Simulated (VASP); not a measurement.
A run of VASP 6.6.1 is set up as follows.

Contents of INCAR:

```
  PREC = Accurate
  ENCUT = 520
  EDIFF = 1E-6
  ISMEAR = -1
  SIGMA = 0.01
  LREAL = F
  LASPH = T
  NELM = 120
  ALGO = Normal
  ISIF = 2
  LWAVE = F
  LCHARG = F
  GGA = PE
  NELECT = 130.0
  NBANDS = 82
  GGA_COMPAT = F
```

The input KPOINTS:

```
Automatic mesh
0
Gamma
  1 1 1
```

The input POSCAR:

```
GaSi7O15
1.0
    0.0000000000      5.0813926900      7.0944098900
    5.0813926900      0.0000000000      7.0944098900
    5.0813926900      5.0813926900      0.0000000000
Si Ga O
7 1 15
Direct
    0.2639998344      0.2191516966      0.4464170178
    0.7381160455      0.7333026013      0.9362711785
   -0.0170749975      0.6795792893      0.1970144463
    0.5871977158      0.1474694491      0.6028539824
    0.4235307055      0.8134027585      0.3495547928
    0.9522780421      0.2916863097      0.8821436546
    0.0121170373     -0.0164164788      0.3023534430
    0.6039235642      0.4199824565      0.7110521536
    0.1199758878      0.2021181321      0.6720691766
    0.5470468075      0.7478138141      0.1218542611
    0.9848004410      0.8308166716      0.2568201904
    0.4386581054      0.2310827291      0.4519678068
    0.8599238000      0.7713061655      1.0250974106
    0.2087215222      0.8327921646      0.4161666125
    0.7416691314      0.3221189943      0.9041810341
    0.0570878370      0.1186660339      0.0831225430
    0.5741075859      0.6421566466      0.5172678181
    0.3672355259      0.0380263697      0.3303238276
    0.9076264058      0.5085808835      0.8715574816
    0.4751566593      0.3115121527      0.7478334497
    0.7992749164      0.1307621272      0.4553653740
    0.1081357385      0.4413571806      0.2941551539
    0.6564010385      0.9140709490      0.7334264027
```

Potentials or basis: VASP PAW PBE potentials, release 64 (Si, Ga_d, O).

Launch:

```bash
$ cat potpaw_PBE.64/Si/POTCAR potpaw_PBE.64/Ga_d/POTCAR potpaw_PBE.64/O/POTCAR > POTCAR
$ mpirun -np 1 vasp_gam > vasp.out
```

Estimate the largest force.

0.067 eV/Å.

Forces on the atoms (eV/Å):
```
Si  -0.024 -0.059  0.015
Si  -0.016 -0.007  0.035
Si   0.018  0.000  0.019
Si  -0.043 -0.030 -0.021
Si  -0.005 -0.031  0.011
Si  -0.021  0.047  0.038
Si  -0.033 -0.001 -0.026
Ga   0.029  0.025 -0.001
O    0.014 -0.010  0.004
O    0.010  0.009 -0.002
O    0.039  0.015  0.038
O    0.013  0.027  0.001
O   -0.025 -0.049 -0.040
O    0.000  0.011  0.004
O    0.006 -0.029 -0.029
O   -0.002 -0.018  0.005
O   -0.007  0.034 -0.001
O   -0.008  0.007 -0.020
O   -0.010  0.008 -0.016
O    0.044  0.001 -0.011
O    0.012 -0.001 -0.010
O   -0.012  0.059 -0.018
O    0.021 -0.010  0.023
```

Caveat: the k points lie up to 0.98 Å⁻¹ apart; the cell carries a net charge on a neutralising background, which shifts energy and pressure.

Run time: the PBE single point behind this (23 atoms in its input) needed 55 s (wall time) on one MPI rank of AMD EPYC 7R13 (Zen 3). The host was shared, so the time is rough.
